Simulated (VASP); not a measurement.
Write the native input for VASP 6.6.1 that does the following.

```
Task                   : single point
Functional             : PBE
Potentials or basis    : VASP PAW PBE potentials, release 64 (Ge_d)
Cutoff                 : 500 eV
k mesh                 : 6 × 6 × 6
Occupations            : gaussian, width 0.01 eV
Spin                   : no spin polarisation
Dipole correction      : no
Further INCAR settings : ALGO = Normal; EDIFF = 1e-06; NBANDS = 21
```

The structure of Ge lies in POSCAR:

```
Ge
1.0
    4.0748796160      0.0000000000      0.0000000000
    2.0374398080      3.5289492648      0.0000000000
    2.0374398080      1.1763164216      3.3271252741
Ge
2
Direct
    0.0000000000      0.0000000000      0.0000000000
    0.2500000000      0.2500000000      0.2500000000
```

The input as run:

INCAR

```
ALGO = Normal
EDIFF = 1E-6
ENCUT = 500
GGA = PE
GGA_COMPAT = False
ISIF = 2
ISMEAR = 0
LASPH = True
LCHARG = False
LREAL = False
LWAVE = False
NBANDS = 21
NELM = 120
PREC = Accurate
SIGMA = 0.01
```

KPOINTS

```
k-points
0
Gamma
  6 6 6
```

Potentials or basis: VASP PAW PBE potentials, release 64 (Ge_d).

Command:

```console
$ cat potpaw_PBE.64/Ge_d/POTCAR > POTCAR
$ mpirun -np 1 vasp_std > vasp.out
```

It gave:

```json
{"Pressure": "-0.1 GPa", "Band gap on the k mesh": "zero (filled and empty bands touch)"}
```

Caveat: semilocal functionals underestimate gaps, and a narrow one can read as zero.

Run time: 13 s on 1 thread of Intel Xeon 8481C (shared host), peak memory 0.16 GiB.
